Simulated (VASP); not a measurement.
# GaP in VASP: further runs

The runs below take GaP through single point, with PBE+D3(BJ).

Everything below comes from runs of VASP 6.6.1. Logs are shortened: lines on timing, memory, paths and dates and some standing lists are left out, and cuts for length are marked.

### 1 The cell of the first run

The cell holds a slab with vacuum, 4 atoms: a = 3.881 Å, b = 3.881 Å, c = 18.294 Å, α = 90.00°, β = 90.00°, γ = 120.00°.

### 2 Single point, PBE+D3(BJ) (layers slid over each other)

INCAR

```
PREC = Accurate
ENCUT = 400
EDIFF = 1E-6
ISMEAR = 0
SIGMA = 0.05
LREAL = False
LASPH = True
NELM = 120
ALGO = Normal
ISIF = 2
LWAVE = False
LCHARG = False
LDIPOL = True
IDIPOL = 3
DIPOL = 0.5 0.5 0.409
GGA = PE
IVDW = 12
NBANDS = 26
GGA_COMPAT = False
NELMDL = -8
```

KPOINTS

```
regular mesh
0
Gamma
  9 9 1
```

POSCAR

```
GaP
1.0
    3.8812078748      0.0000000000      0.0000000000
   -1.9406039374      3.3612246170      0.0000000000
    0.0000000000      0.0000000000     18.2936109799
Ga P
2 2
Direct
    0.3333333333      0.6666666667      0.2676784532
    1.0000000000      0.0000000000      0.5714350760
    0.6666666667      0.3333333333      0.2459875202
    0.6666666667      0.3333333333      0.5497441430
```

Potentials or basis: VASP PAW PBE potentials, release 64 (Ga_d, P).

Run with:

```bash
cat potpaw_PBE.64/Ga_d/POTCAR potpaw_PBE.64/P/POTCAR > POTCAR
mpirun -np 1 vasp_std > vasp.out
```

OUTCAR:

```text
PREC = Accurate
   ENCUT = 400
   EDIFF = 1E-6
   ISMEAR = 0
   LREAL = False
   LASPH = True
   NELM = 120
   ISIF = 2
   GGA = PE
   IVDW = 12
   NELMDL = -8
 IVDW          = 12

 ion  position               nearest neighbor table
   1  0.333  0.667  0.268-   3 2.28   3 2.28   3 2.28
   2  0.000  0.000  0.571-   4 2.28   4 2.28   4 2.28
   3  0.667  0.333  0.246-   1 2.28   1 2.28   1 2.28
   4  0.667  0.333  0.550-   2 2.28   2 2.28   2 2.28

  LATTYP: Found a hexagonal cell.
 ALAT       =     3.8812078748
 C/A-ratio  =     4.7133808778

  Lattice vectors:

 A1 = (   3.8812078748,   0.0000000000,   0.0000000000)
 A2 = (  -1.9406039374,   3.3612246170,   0.0000000000)
 A3 = (   0.0000000000,   0.0000000000,  18.2936109799)

Analysis of symmetry for initial positions (statically):
=====================================================================
 Subroutine PRICEL returns:
 Original cell was already a primitive cell.

 Routine SETGRP: Setting up the symmetry group for a
 hexagonal supercell.

 Subroutine GETGRP returns: Found  6 space group operations
 (whereof  6 operations were pure point group operations)
 out of a pool of 24 trial point group operations.

The static configuration has the point symmetry C_3v.

Analysis of symmetry for dynamics (positions and initial velocities):
=====================================================================
 Subroutine PRICEL returns:
 Original cell was already a primitive cell.

 Routine SETGRP: Setting up the symmetry group for a
 hexagonal supercell.

 Subroutine GETGRP returns: Found  6 space group operations
 (whereof  6 operations were pure point group operations)
 out of a pool of 24 trial point group operations.

The dynamic configuration has the point symmetry C_3v.

 Subroutine INISYM returns: Found  6 space group operations
 (whereof  6 operations are pure point group operations),
 and found     1 'primitive' translations

----------------------------------------------------------------------------------------

                                     Primitive cell

  volume of cell :     238.6513

  direct lattice vectors                    reciprocal lattice vectors
     3.881207875  0.000000000  0.000000000     0.257651750  0.148755307  0.000000000
    -1.940603937  3.361224617  0.000000000     0.000000000  0.297510614  0.000000000
     0.000000000  0.000000000 18.293610980     0.000000000  0.000000000  0.054663893

  length of vectors
     3.881207875  3.881207875 18.293610980     0.297510614  0.297510614  0.054663893

  position of ions in fractional coordinates (direct lattice)
     0.333333333  0.666666667  0.267678453
     0.000000000  0.000000000  0.571435076
     0.666666667  0.333333333  0.245987520
     0.666666667  0.333333333  0.549744143

  ion indices of the primitive-cell ions
   primitive index   ion index
                 1           1
                 2           2
                 3           3
                 4           4

----------------------------------------------------------------------------------------

 KPOINTS: regular mesh

Automatic generation of k-mesh.
 Grid dimensions read from file:
 generate k-points for:    9    9    1

 Generating k-lattice:

  Cartesian coordinates                     Fractional coordinates (reciprocal lattice)
     0.028627972  0.016528367  0.000000000     0.111111111  0.000000000  0.000000000
     0.000000000  0.033056735  0.000000000     0.000000000  0.111111111  0.000000000
     0.000000000  0.000000000  0.054663893     0.000000000  0.000000000  1.000000000

  Length of vectors
     0.033056735  0.033056735  0.054663893

  Shift w.r.t. Gamma in fractional coordinates (k-lattice)
     0.000000000  0.000000000  0.000000000

 Subroutine IBZKPT returns following result:
 ===========================================

 Found     12 irreducible k-points:

 Following reciprocal coordinates:
            Coordinates               Weight
  0.000000  0.000000  0.000000      1.000000
  0.111111 -0.000000  0.000000      6.000000
  0.222222 -0.000000  0.000000      6.000000
  0.333333 -0.000000  0.000000      6.000000
  0.444444 -0.000000  0.000000      6.000000
  0.111111  0.111111  0.000000      6.000000
  0.222222  0.111111  0.000000     12.000000
  0.333333  0.111111  0.000000     12.000000
  0.444444  0.111111  0.000000      6.000000
  0.222222  0.222222  0.000000      6.000000
  0.333333  0.222222  0.000000     12.000000
  0.333333  0.333333  0.000000      2.000000
   k-points           NKPTS =     12   k-points in BZ     NKDIM =     12   number of bands    NBANDS=     26
   number of dos      NEDOS =    301   number of ions     NIONS =      4
   total plane-waves  NPLWV =  94080
   dimension x,y,z NGX =    28 NGY =   28 NGZ =  120
   dimension x,y,z NGXF=    56 NGYF=   56 NGZF=  240
   ions per type =               2   2
   NGX,Y,Z   is equivalent  to a cutoff of  11.99, 11.99, 10.91 a.u.
   NGXF,Y,Z  is equivalent  to a cutoff of  23.99, 23.99, 21.81 a.u.
 SYSTEM =  unknown system
   PREC   = accura    normal or accurate (medium, high low for compatibility)
   ISTART =      0    job   : 0-new  1-cont  2-samecut
   ICHARG =      2    charge: 1-file 2-atom 10-const
   ISPIN  =      1    spin polarized calculation?
   LNONCOLLINEAR =      F non collinear calculations
   LSORBIT =      F    spin-orbit coupling
   LASPH  =      T    aspherical Exc in radial PAW
   ENCUT  =  400.0 eV  29.40 Ry    5.42 a.u.   6.33  6.33 29.83*2*pi/ulx,y,z
   NELM   =    120;   NELMIN=  2; NELMDL= -8     # of ELM steps
   EDIFF  = 0.1E-05   stopping-criterion for ELM
   LREAL  =      F    real-space projection
[... 7 lines left out ...]
   TEBEG  =    0.0;   TEEND  =   0.0 temperature during run
   PSTRESS=    0.0 pullay stress
   NELECT =      36.0000    total number of electrons
   NUPDOWN=      -1.0000    fix difference up-down
   EMIN   =  10.00;   EMAX   =-10.00  energy-range for DOS
   EFERMI =   0.00;   METHOD = LEGACY
   ISMEAR =     0;   SIGMA  =   0.05  broadening in eV -4-tet -1-fermi 0-gaus
   EFERMI_NEDOS =   21; number of points for ismear=-14 and -15
   IALGO  =     38    algorithm
   IMIX   =      4    mixing-type and parameters
     AMIX     =   0.40;   BMIX     =  1.00
     AMIX_MAG =   1.60;   BMIX_MAG =  1.00
  volume/ion in A,a.u.               =      59.66       402.62
  Fermi-wavevector in a.u.,A,eV,Ry     =   0.871474  1.646847 10.333172  0.759467
  Thomas-Fermi vector in A             =   1.990587
   LORBIT       =      0    0 simple, 1 ext, 2 COOP (PROOUT), +10 PAW based schemes
   GGA     = PE    functional components
   LHFCALC =     F    Hartree Fock is set to
   AEXX    =    0.0000 exact exchange contribution
   IVDW    =    12    specifies the selected vdW correction
   LEPSILON=     F    determine dielectric tensor
   LRPA    =     F    only Hartree local field effects (RPA)
 non-spin polarized calculation
 Gauss-broadening in eV      SIGMA  =   0.05
  energy-cutoff  :      400.00
  volume of cell :      238.65
 maximum number of plane-waves:      4367
 NGX is ok and might be reduce to    28
   NGX = 13   NGY = 13   NGZ = 59

 number of electron      36.0000000 magnetization

 dipolmoment           0.000000      0.000000     -0.114390 electrons x Angstroem

 Free energy of the ion-electron system (eV)
  ---------------------------------------------------
  ext. energy  EPLUGINS =         0.00000000
  ---------------------------------------------------
  free energy    TOTEN  =       -16.52380283 eV

  energy without entropy =      -16.52380283  energy(sigma->0) =      -16.52380283

 E-fermi :  -1.4046     XC(G=0):  -4.4392

 val. band max:       -1.6885198960   @ k =   0.3333   0.3333   0.0000
 cond. band min:      -0.7122694920   @ k =   0.0000   0.0000   0.0000
 fundamental gap:      0.9762504040
 Fermi energy:        -1.4045908128

 k-point     1 :       0.0000    0.0000    0.0000
  band No.  band energies     occupation
      1     -17.0021      2.00000
      2     -16.8685      2.00000
      3     -16.8685      2.00000
      4     -16.8078      2.00000
      5     -16.8078      2.00000
      6     -16.2148      2.00000
[... 18 lines left out ...]
     25       3.1786      0.00000
     26       3.2020      0.00000

 k-point     2 :       0.1111   -0.0000    0.0000
  band No.  band energies     occupation
      1     -16.9954      2.00000
      2     -16.8719      2.00000
      3     -16.8644      2.00000
      4     -16.8098      2.00000
      5     -16.8058      2.00000
      6     -16.2081      2.00000
[... 18 lines left out ...]
     25       3.1703      0.00000
     26       3.3004      0.00000

 k-point     3 :       0.2222   -0.0000    0.0000
  band No.  band energies     occupation
      1     -16.9812      2.00000
      2     -16.8791      2.00000
      3     -16.8561      2.00000
      4     -16.8146      2.00000
      5     -16.7986      2.00000
      6     -16.1939      2.00000
[... 18 lines left out ...]
     25       3.8651      0.00000
     26       4.1640      0.00000

 k-point     4 :       0.3333   -0.0000    0.0000
  band No.  band energies     occupation
      1     -16.9708      2.00000
      2     -16.8832      2.00000
      3     -16.8500      2.00000
      4     -16.8197      2.00000
      5     -16.7871      2.00000
      6     -16.1835      2.00000
[... 18 lines left out ...]
     25       4.7175      0.00000
     26       5.5027      0.00000
[... 148 lines left out ...]
      1     -16.9575      2.00000
      2     -16.8896      2.00000
      3     -16.8505      2.00000
      4     -16.8192      2.00000
      5     -16.7868      2.00000
      6     -16.1702      2.00000
[... 18 lines left out ...]
     25       4.0949      0.00000
     26       4.3928      0.00000

 k-point    11 :       0.3333    0.2222    0.0000
  band No.  band energies     occupation
      1     -16.9483      2.00000
      2     -16.8921      2.00000
      3     -16.8508      2.00000
      4     -16.8197      2.00000
      5     -16.7844      2.00000
      6     -16.1610      2.00000
[... 18 lines left out ...]
     25       4.6498      0.00000
     26       5.1537      0.00000

 k-point    12 :       0.3333    0.3333    0.0000
  band No.  band energies     occupation
      1     -16.9391      2.00000
      2     -16.8967      2.00000
      3     -16.8519      2.00000
      4     -16.8185      2.00000
      5     -16.7866      2.00000
      6     -16.1518      2.00000
[... 18 lines left out ...]
     25       5.2444      0.00000
     26       5.2559      0.00000

------------------------ aborting loop because EDIFF is reached ----------------------------------------

 vacuum level on the upper side and lower side of the slab       (xc-potential included)        -0.919         0.594

 Edisp (eV)   -0.58347

 E8    (eV) :    -0.2526

  FORCE on cell =-STRESS in cart. coord.  units (eV):
  Direction    XX          YY          ZZ          XY          YZ          ZX
  --------------------------------------------------------------------------------------
  -------------------------------------------------------------------------------------
  Total      -0.23421    -0.23421    -0.37352     0.00000     0.00000     0.00000
  in kB      -1.57234    -1.57234    -2.50760     0.00000     0.00000     0.00000
  external pressure =       -1.88 kB  Pullay stress =        0.00 kB

 VOLUME and BASIS-vectors are now :
 -----------------------------------------------------------------------------
  energy-cutoff  :      400.00
  volume of cell :      238.65
      direct lattice vectors                 reciprocal lattice vectors
     3.881207875  0.000000000  0.000000000     0.257651750  0.148755307  0.000000000
    -1.940603937  3.361224617  0.000000000     0.000000000  0.297510614  0.000000000
     0.000000000  0.000000000 18.293610980     0.000000000  0.000000000  0.054663893

 POSITION                                       TOTAL-FORCE (eV/Angst)
 -----------------------------------------------------------------------------------
     -0.00000      2.24082      4.89681        -0.000000      0.000000      0.032222
      0.00000      0.00000     10.45361         0.000000     -0.000000     -0.015060
      1.94060      1.12041      4.50000         0.000000     -0.000000      0.014284
      1.94060      1.12041     10.05681         0.000000     -0.000000     -0.031446
 -----------------------------------------------------------------------------------
    total drift:                               -0.000004     -0.000000     -0.000376

  FREE ENERGIE OF THE ION-ELECTRON SYSTEM (eV)
  ---------------------------------------------------
  free  energy   TOTEN  =       -17.1072715793 eV

  energy  without entropy=      -17.1072715793  energy(sigma->0) =      -17.10727158

 vacuum level on the upper side and lower side of the slab         2.303         3.898
```

Wall time 83 s (1 thread of Intel Xeon 8481C, shared host); peak memory 0.31 GiB.

Results:

```yaml
Free_energy: -17.1073 eV
Largest_force: 0.032 eV/Å
Band_gap_on_the_k_mesh: 0.98 eV (least direct gap 1.40 eV)
Dispersion_energy_per_atom: -0.146 eV
```

Forces in eV/Å, atoms in the order of the input:
```
Ga   0.000  0.000  0.032
Ga   0.000  0.000 -0.015
P    0.000  0.000  0.014
P    0.000  0.000 -0.031
```

Caveat: the cell differs from its parent crystal (layers slid over each other).

### 3 Single point, PBE+D3(BJ) (layers slid over each other)

INCAR

```
ALGO = Normal ; DIPOL = 0.5 0.5 0.381
EDIFF = 1E-6 ; ENCUT = 400
GGA = PE ; GGA_COMPAT = F
IDIPOL = 3 ; ISIF = 2
ISMEAR = 0 ; IVDW = 12
LASPH = T ; LCHARG = F
LDIPOL = T ; LREAL = F
LWAVE = F ; NBANDS = 26
NELM = 120 ; NELMDL = -8
PREC = Accurate ; SIGMA = 0.05
```

KPOINTS

```
k-points
0
Gamma
  9 9 1
```

POSCAR

```
GaP
1.0
    3.8812078748      0.0000000000      0.0000000000
   -1.9406039374      3.3612246170      0.0000000000
    0.0000000000      0.0000000000     18.2936109799
Ga P
2 2
Direct
    0.3333333333      0.6666666667      0.2676784532
    1.0000000000      0.0000000000      0.5167711826
    0.6666666667      0.3333333333      0.2459875202
    0.6666666667      0.3333333333      0.4950802496
```

Potentials or basis: VASP PAW PBE potentials, release 64 (Ga_d, P).

Run with:

```bash
cat potpaw_PBE.64/Ga_d/POTCAR potpaw_PBE.64/P/POTCAR > POTCAR
mpirun -np 1 vasp_std > vasp.out
```

It took 3.6 min on 1 thread of Intel Xeon 8481C, shared host; peak memory 0.31 GiB.

It converged, with:

* Free energy: -17.1653 eV
* Largest force: 0.049 eV/Å
* Band gap on the k mesh: 0.97 eV (least direct gap 1.37 eV)
* Dispersion energy per atom: -0.164 eV

Forces in eV/Å, atoms in the order of the input:
```
Ga   0.000  0.000  0.049
Ga   0.000  0.000 -0.005
P    0.000  0.000  0.004
P    0.000  0.000 -0.048
```

Levels at points of the mesh, in eV from the valence-band top:
| k point | band 16 | band 17 | band 18 | band 19 | band 20 | band 21 |
| --- | --- | --- | --- | --- | --- | --- |
| (0.00, 0.00, 0.00) | -1.22 | -0.48 | -0.48 | 0.97 | 1.72 | 3.00 |

Caveat: the cell differs from its parent crystal (layers slid over each other).

### 4 Single point, PBE+D3(BJ) (layers slid over each other)

INCAR

```
ALGO = Normal
DIPOL = 0.5 0.5 0.409
EDIFF = 1E-6
ENCUT = 400
GGA = PE
GGA_COMPAT = False
IDIPOL = 3
ISIF = 2
ISMEAR = 0
IVDW = 12
LASPH = True
LCHARG = False
LDIPOL = True
LREAL = False
LWAVE = False
NBANDS = 26
NELM = 120
NELMDL = -8
PREC = Accurate
SIGMA = 0.05
```

KPOINTS is that of step 3.

POSCAR

```
GaP
1.0
    3.8812078748      0.0000000000      0.0000000000
   -1.9406039374      3.3612246170      0.0000000000
    0.0000000000      0.0000000000     18.2936109799
Ga P
2 2
Direct
    0.3333333333      0.6666666667      0.2676784532
    1.3333333333     -0.3333333333      0.5714350760
    0.6666666667      0.3333333333      0.2459875202
    1.0000000000      0.0000000000      0.5497441430
```

Run with:

```bash
cat potpaw_PBE.64/Ga_d/POTCAR potpaw_PBE.64/P/POTCAR > POTCAR
mpirun -np 1 vasp_std > vasp.out
```

Wall time 84 s (1 thread of Intel Xeon 8481C, shared host); peak memory 0.31 GiB.

Results (log left out):

```
Free energy                : -17.1089 eV
Largest force              : 0.035 eV/Å
Band gap on the k mesh     : 0.98 eV (least direct gap 1.39 eV)
Dispersion energy per atom : -0.146 eV
```

Forces on the atoms (eV/Å):
```
Ga   0.000  0.000  0.035
Ga   0.000  0.000 -0.018
P    0.000  0.000  0.017
P    0.000  0.000 -0.033
```

Levels at points of the mesh, in eV from the valence-band top:
| k point | band 15 | band 16 | band 17 | band 18 | band 19 | band 20 | band 21 | band 22 |
| --- | --- | --- | --- | --- | --- | --- | --- | --- |
| (0.00, 0.00, 0.00) | -1.21 | -1.21 | -0.42 | -0.42 | 0.98 | 1.77 | 2.98 | 4.03 |

Caveat: the cell differs from its parent crystal (layers slid over each other).

(Continued in part 2 of 2.)
